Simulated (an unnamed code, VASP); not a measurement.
**One calculation of HgTe, two programs**

```
Hg Te
1.0
     4.67503    0.00000    0.00000
    -2.33752    4.04869    0.00000
     0.00000    0.00000   10.38607
Hg Te
3 3
Direct
  0.30897 0.30897 0.00000
  0.00000 0.69103 0.66667
  0.69103 0.00000 0.33333
  0.48891 0.48891 0.50000
  0.00000 0.51109 0.16667
  0.51109 0.00000 0.83333
```

Alike in both runs: functional r2SCAN; k mesh 6 × 6 × 4; occupations gaussian, width 0.02 eV; no spin polarisation.

The unnamed code relaxed the structure, and its values are those at the end. VASP's run is a single point on that final structure, the one shown.

|  | VASP | unnamed code |
| --- | --- | --- |
| version | VASP 6.6.1 | unnamed code |
| potentials or method | VASP PAW PBE potentials, release 64 (Hg, Te), cutoff 520 eV | scalar-relativistic, plane waves, PAW |
| valence electrons in the cell | 54 | 108 |

VASP gave:

```
gap on the k mesh at the Fermi level (eV) : 0.94
least direct gap on the mesh (eV)         : 1.11
pressure (GPa)                            : 0.1
rms of the force components (eV/Å)        : 0.015
```

Problem. Estimate the unnamed code's values.

Solution. gap on the k mesh at the Fermi level (eV): 0.96; least direct gap on the mesh (eV): 1.13; pressure (GPa): 0.0; rms of the force components (eV/Å): 0.001.

VASP's potentials were made for PBE, not for r2SCAN. VASP's potentials hold 54 valence electrons a cell and the unnamed code's 108, so a difference there can come from the potentials and not from the codes.

Neither program's run includes spin-orbit coupling.

How long it took:

- unnamed code: 177 s of wall time on 1 thread of an Intel Xeon 6975P-C (Granite Rapids), started by `dft run input.yaml --threads 1 --pin off --max-ram 2560MiB --backend cpu --events-out ev --progress --plain --runs-dir out`.

Each time is that of a single run on a shared host, so it is rough. The unnamed code's time covers its whole relaxation, of 7 steps. The unnamed code was a development build. These times show the scale of the cost.
